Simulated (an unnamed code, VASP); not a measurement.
Al: VASP beside the unnamed code

File INCAR:

```
ALGO     = Normal         # electronic algorithm
EDIFF    = 1E-7           # SCF threshold, eV
ENCUT    = 520            # plane-wave cutoff, eV
GGA      = CA             # functional
ISIF     = 2              # what is computed and relaxed
ISMEAR   = -1             # smearing method
LASPH    = T              # aspherical terms in the spheres
LCHARG   = F              # write CHGCAR
LREAL    = F              # projectors in reciprocal space
LWAVE    = F              # write WAVECAR
NBANDS   = 8              # bands
NELM     = 100            # most SCF steps
PREC     = Accurate       # precision mode
SIGMA    = 0.1            # smearing width, eV
```

File KPOINTS:

```
k-points
0
Gamma
  16 16 16
```

The input POSCAR:

```
Al
1.0
   -1.6566129298      1.6566129298      1.6566129298
    1.6566129298     -1.6566129298      1.6566129298
    1.6566129298      1.6566129298     -1.6566129298
Al
1
Direct
    0.0000000000      0.0000000000      0.0000000000
```

Input for the unnamed code:

```yaml
crystal:
  lattice:
    - [-1.6566129298, 1.6566129298, 1.6566129298]
    - [1.6566129298, -1.6566129298, 1.6566129298]
    - [1.6566129298, 1.6566129298, -1.6566129298]
  atoms:
    - { symbol: Al, position: [0.0, 0.0, 0.0] }
hamiltonian:
  xc: lda
  pseudopotentials:
    kind: paw
    paw:
      Al: "pseudopotentials/Al.paw"
basis:
  ecutwfc: 420
  fft_grid_basis: typed
kpoints:
  mp_grid: { grid: [16, 16, 16], shift: [0, 0, 0] }
magnetization:
  spin_polarized: false
scf:
  occupations: { method: fermi_dirac, width: 0.1 }
  lower_state_search: "off"
output:
  stress: true
```

Alike in both runs: task single point; functional LDA; k mesh 16 × 16 × 16; occupations fermi-dirac, width 0.1 eV; no spin polarisation.

```csv
,VASP,unnamed code
version,VASP 6.6.1,unnamed code
potentials or method,"VASP PAW LDA potentials, release 64 (Al), cutoff 520 eV","plane waves (420 eV) with PAW, scalar-relativistic"
valence electrons in the cell,3,3
```

|  | VASP | unnamed code | unnamed code less VASP |
| --- | --- | --- | --- |
| pressure (GPa) | -6.5 | -6.5 | -0.03 |

LDA's correlation is that of Perdew and Zunger in VASP and of Perdew and Wang (1992) in the unnamed code.

Run times:

|  | VASP | unnamed code |
| --- | --- | --- |
| wall time | not given | 0.48 s |
| run on | 1 core | 2 threads |
| processor | Intel Xeon 6975P-C | Arm Neoverse V2 |
| launch command | `mpirun -np 1 vasp_std > vasp.out` | not recorded |

Each time is that of a single run on a shared host, so it is rough. A time includes anything else that the run computed. The unnamed code was a development build.
